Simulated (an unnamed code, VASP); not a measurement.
Given: the input of a run of the unnamed code on CuO.

input.yaml

```yaml
crystal:
  lattice:
    - [2.2940437287, -1.6763657078, 0.0]
    - [2.2940437287, 1.6763657078, 0.0]
    - [-0.8326750593, 0.0, 4.9546185987]
  atoms:
    - { symbol: Cu, position: [0.5, 0.0, 0.5] }
    - { symbol: Cu, position: [0.0, 0.5, 0.0] }
    - { symbol: O, position: [0.4184, 0.5816, 0.75] }
    - { symbol: O, position: [0.5816, 0.4184, 0.25] }
hamiltonian:
  xc: pbe
  pseudopotentials: { kind: paw }
  dispersion: d3bj
kpoints:
  mp_grid: { grid: [10, 10, 5] }
scf:
  occupations: { method: fermi_dirac, width: 0.05 }
output:
  forces: true
  stress: true
  eigenvalues: true
```

Potentials or basis: unnamed-code PAW.

The run is started by

```sh
$ dft run input.yaml --threads 2 --pin off --max-ram 5120MiB --backend cpu --events-out ev --progress --plain --runs-dir out
```

**Question.** Set up the same calculation for VASP 6.6.1. Potentials there: VASP PAW PBE potentials, release 64 (Cu_sv_GW, O).

**Answer.** As run (the cutoff follows the program's own potentials):

File INCAR:

```
  PREC = Accurate
  ENCUT = 820
  EDIFF = 1E-6
  ISMEAR = -1
  SIGMA = 0.05
  LREAL = False
  LASPH = True
  NELM = 120
  ALGO = Normal
  ISIF = 2
  LWAVE = False
  LCHARG = False
  GGA = PE
  IVDW = 12
  NBANDS = 33
  GGA_COMPAT = False
```

Contents of KPOINTS:

```
regular mesh
0
Gamma
  10 10 5
```

Contents of POSCAR:

```
CuO
1.0
    2.2940437287     -1.6763657078      0.0000000000
    2.2940437287      1.6763657078      0.0000000000
   -0.8326750593      0.0000000000      4.9546185987
Cu O
2 2
Direct
    0.5000000000      0.0000000000      0.5000000000
    0.0000000000      0.5000000000      0.0000000000
    0.4184000000      0.5816000000      0.7500000000
    0.5816000000      0.4184000000      0.2500000000
```

Potentials or basis: VASP PAW PBE potentials, release 64 (Cu_sv_GW, O).

Command:

```console
$ cat potpaw_PBE.64/Cu_sv_GW/POTCAR potpaw_PBE.64/O/POTCAR > POTCAR
$ mpirun -np 1 vasp_std > vasp.out
```

Both were run:

|  | VASP | unnamed code | unnamed code less VASP |
| --- | --- | --- | --- |
| gap on the k mesh at the Fermi level (eV) | none | none | - |
| pressure (GPa) | 13.1 | 13.9 | +0.81 |
| traceless stress, the component that is largest in VASP (GPa) | -2.88 | -2.90 | -0.018 |
| rms of the force components (eV/Å) | 0.016 | 0.021 | +0.0043 |

Atom by atom the forces differ by 0.004 eV/Å (rms over components). A gap of «none» marks a metal or a gap that the smearing closes.

Cost of the runs:

|  | unnamed code | VASP |
| --- | --- | --- |
| wall time | 4 s | not given |
| run on | 2 threads | 1 core |
| processor | Intel Xeon Platinum 8259CL (Skylake/Cascade Lake) | Intel Xeon 6975P-C (Granite Rapids) |
| launch command | `dft run input.yaml --threads 2 --pin off --max-ram 5120MiB --backend cpu --events-out ev --progress --plain --runs-dir out` | `mpirun -np 1 vasp_std > vasp.out` |

Each time is that of a single run on a shared host, so it is rough. A time includes anything else that the run computed. The unnamed code was a development build. These times show the scale of the cost.
